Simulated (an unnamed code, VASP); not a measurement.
This is a calculation of GaN for the unnamed code.

File input.yaml:

```yaml
crystal:
  lattice:
    - [0.0, 2.2230441631, 2.2230441631]
    - [2.2230441631, 0.0, 2.2230441631]
    - [2.2230441631, 2.2230441631, 0.0]
  atoms:
    - { symbol: Ga, position: [0.0, 0.0, 0.0] }
    - { symbol: "N", position: [0.25, 0.25, 0.25] }
hamiltonian:
  xc: r2scan
  pseudopotentials: { kind: paw }
  dispersion: d3bj
kpoints:
  mp_grid: { grid: [10, 10, 10] }
scf:
  occupations: { method: fermi_dirac, width: 0.05 }
output:
  forces: true
  stress: true
  eigenvalues: true
```

Potentials or basis: unnamed-code PAW.

Launch:

```bash
$ dft run input.yaml --threads 2 --pin off --max-ram 5120MiB --backend cpu --events-out ev --progress --plain --runs-dir out
```

Question: Translate it to VASP 6.6.1. Potentials there: VASP PAW PBE potentials, release 64 (Ga_d, N_h).

Answer: As run (the cutoff follows the program's own potentials):

The input POSCAR:

```
GaN
1.0
    0.0000000000      2.2230441631      2.2230441631
    2.2230441631      0.0000000000      2.2230441631
    2.2230441631      2.2230441631      0.0000000000
Ga N
1 1
Direct
    0.0000000000      0.0000000000      0.0000000000
    0.2500000000      0.2500000000      0.2500000000
```

INCAR.step1

```
SYSTEM = GaN
PREC = Accurate
ENCUT = 1460
ISMEAR = -1
SIGMA = 0.05
LREAL = .False.
LASPH = .True.
NELM = 120
NBANDS = 16
GGA = PE
ALGO = Normal
EDIFF = 1E-5
LWAVE = .True.
LCHARG = .False.
GGA_COMPAT = .False.
```

The input INCAR.step2:

```
SYSTEM = GaN
PREC = Accurate
ENCUT = 1460
EDIFF = 1E-6
ISMEAR = -1
SIGMA = 0.05
LREAL = .False.
LASPH = .True.
NELM = 120
ALGO = Normal
ISIF = 2
LWAVE = .False.
LCHARG = .True.
METAGGA = R2SCAN
LMIXTAU = .True.
IVDW = 12
VDW_S6 = 1.0
VDW_S8 = 0.78981345
VDW_A1 = 0.49484001
VDW_A2 = 5.73083694
LELF = .True.
LVHAR = .True.
NBANDS = 16
ISTART = 1
GGA_COMPAT = .False.
```

The input KPOINTS:

```
regular mesh
0
Gamma
  10 10 10
  0 0 0
```

Potentials or basis: VASP PAW PBE potentials, release 64 (Ga_d, N_h).

Launch:

```bash
$ cat potpaw_PBE.64/Ga_d/POTCAR potpaw_PBE.64/N_h/POTCAR > POTCAR
$ cp INCAR.step1 INCAR
$ mpirun -np 1 vasp_std > vasp.out
$ cp INCAR.step2 INCAR
$ mpirun -np 1 vasp_std > vasp.out
```

Both were run:

|  | VASP | unnamed code | unnamed code less VASP |
| --- | --- | --- | --- |
| gap on the k mesh at the Fermi level (eV) | 2.39 | 2.40 | +0.012 |
| least direct gap on the mesh (eV) | 2.39 | 2.40 | +0.012 |
| pressure (GPa) | 6.6 | 5.5 | -1.07 |

VASP's potentials were made for PBE, not for r2SCAN.

Time and hardware:

- unnamed code: 1.5 s of wall time on 2 threads of an Arm Neoverse V2, started by `dft run input.yaml --threads 2 --pin off --max-ram 5120MiB --backend cpu --events-out ev --progress --plain --runs-dir out`.

Each run was timed once on a shared host, so it is rough. A time includes anything else that the run computed. The unnamed code was a development build. These times show the scale of the cost.
